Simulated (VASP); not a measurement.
A run of VASP 6.6.1 is set up as follows.

Contents of INCAR:

```
ALGO     = Normal         # electronic algorithm
EDIFF    = 1E-6           # SCF threshold, eV
ENCUT    = 600            # plane-wave cutoff, eV
GGA      = PE             # functional
GGA_COMPAT= False        
ISIF     = 2              # what is computed and relaxed
ISMEAR   = -1             # smearing method
LASPH    = True           # aspherical terms in the spheres
LCHARG   = False          # write CHGCAR
LREAL    = False          # projectors in reciprocal space
LWAVE    = False          # write WAVECAR
NBANDS   = 9              # bands
NELM     = 120            # most SCF steps
PREC     = Accurate       # precision mode
SIGMA    = 0.08           # smearing width, eV
```

File KPOINTS:

```
k-points
0
Gamma
  13 13 13
```

POSCAR

```
Be
1.0
    0.0000000000      2.4483770437      2.4483770437
    2.4483770437      0.0000000000      2.4483770437
    2.4483770437      2.4483770437      0.0000000000
Be
2
Direct
    0.0000000000      0.0000000000      0.0000000000
    0.2500000000      0.2500000000      0.2500000000
```

Potentials or basis: VASP PAW PBE potentials, release 64 (Be).

Launch:

```bash
$ cat potpaw_PBE.64/Be/POTCAR > POTCAR
$ mpirun -np 1 vasp_std > vasp.out
```

Q: Estimate the band gap on the k mesh.

A: Zero (bands 2 and 3 overlap by 6.10 eV).

Q: Predict the pressure.

A: 0.0 GPa.

The PBE single point behind this (2 atoms in its input) took 15 s (wall time) on one MPI rank of Intel Xeon 8481C. The host was shared, so the time is rough.
